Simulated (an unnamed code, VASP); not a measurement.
## One calculation of MnNi2Cl6, two programs

INCAR

```
SYSTEM = MnNi2Cl6
  ALGO = Normal
  EDIFF = 1E-6
  ENCUT = 600
  GGA = PE
  GGA_COMPAT = .FALSE.
  ISIF = 2
  ISMEAR = -1
  LASPH = .TRUE.
  LCHARG = .FALSE.
  LDAU = .TRUE.
  LDAUJ = 0 0 0
  LDAUL = -1 -1 2
  LDAUPRINT = 1
  LDAUTYPE = 2
  LDAUU = 0 0 2
  LMAXMIX = 4
  LREAL = .FALSE.
  LWAVE = .FALSE.
  NBANDS = 48
  NELM = 200
  PREC = Accurate
  SIGMA = 0.1
```

Contents of KPOINTS:

```
k-points
0
G
  4 4 4
  0 0 0
```

Contents of POSCAR:

```
MnNi2Cl6
1.0
    0.0000000000      4.4947490000      4.4947490000
    4.4947490000      0.0000000000      4.4947490000
    4.4947490000      4.4947490000      0.0000000000
Cl Ni Mn
6 2 1
Direct
    0.7640000000      0.2360000000      0.2360000000
    0.2360000000      0.7640000000      0.2360000000
    0.2360000000      0.7640000000      0.7640000000
    0.7640000000      0.2360000000      0.7640000000
    0.2360000000      0.2360000000      0.7640000000
    0.7640000000      0.7640000000      0.2360000000
    0.2500000000      0.2500000000      0.2500000000
    0.7500000000      0.7500000000      0.7500000000
    0.0000000000      0.0000000000      0.0000000000
```

Input for the unnamed code:

```yaml
crystal:
  lattice:
    - [0.0, 4.494749, 4.494749]
    - [4.494749, 0.0, 4.494749]
    - [4.494749, 4.494749, 0.0]
  atoms:
    - { symbol: Cl, position: [0.764, 0.236, 0.236] }
    - { symbol: Cl, position: [0.236, 0.764, 0.236] }
    - { symbol: Cl, position: [0.236, 0.764, 0.764] }
    - { symbol: Cl, position: [0.764, 0.236, 0.764] }
    - { symbol: Cl, position: [0.236, 0.236, 0.764] }
    - { symbol: Cl, position: [0.764, 0.764, 0.236] }
    - { symbol: Ni, position: [0.25, 0.25, 0.25] }
    - { symbol: Ni, position: [0.75, 0.75, 0.75] }
    - { symbol: Mn, position: [0.0, 0.0, 0.0] }
  symmetry: { tolerance: 0.0003 }
kpoints:
  mp_grid: { grid: [4, 4, 4], shift: [0, 0, 0] }
magnetization:
  spin_polarized: false
scf:
  occupations: { method: fermi_dirac }
hamiltonian:
  pseudopotentials: { kind: paw }
  xc: pbe
  hubbard: { sites: [{ species: Mn, l: d, u_eff: 2.0 }], double_counting: fll }
basis:
  ecutwfc: 420
output:
  forces: true
  stress: true
  eigenvalues: true
```

Alike in both runs: task single point; functional PBE; k mesh 4 × 4 × 4; no spin polarisation; Hubbard terms Mn d U = 2.0 eV.

|  | VASP | unnamed code |
| --- | --- | --- |
| version | VASP 6.6.1 | unnamed code |
| potentials or method | VASP PAW PBE potentials, release 64 (Cl, Ni, Mn_pv), cutoff 600 eV | PAW plane waves |
| occupations | fermi-dirac, width 0.1 eV | fermi-dirac |
| valence electrons in the cell | 75 | 93 |

```tsv
	VASP	unnamed code	unnamed code less VASP
gap on the k mesh at the Fermi level (eV)	none	none	-
pressure (GPa)	5.7	5.7	-0.02
rms of the force components (eV/Å)	0.914	0.914	0.0000
```

The programs project onto different local orbitals, so the same U acts differently, and such runs can settle in different states. Atom by atom the forces differ by 0.000 eV/Å (rms over components). A gap of «none» marks a metal or a gap that the smearing closes. VASP's potentials hold 75 valence electrons a cell and the unnamed code's 93, so a difference there can come from the potentials and not from the codes. The unnamed code's warnings: filled band counts differ across k points.

Cost of the runs:

- unnamed code: 7.3 s of wall time on 1 thread of an Intel Xeon 6975P-C (Granite Rapids), started by `dft run input.yaml --threads 1 --pin off --max-ram 2560MiB --backend cpu --events-out ev --progress --plain --runs-dir out`.

Each run was timed once on a host shared with other jobs, which can slow it. A run may also have computed things that aren't shown. The unnamed code was a development build.
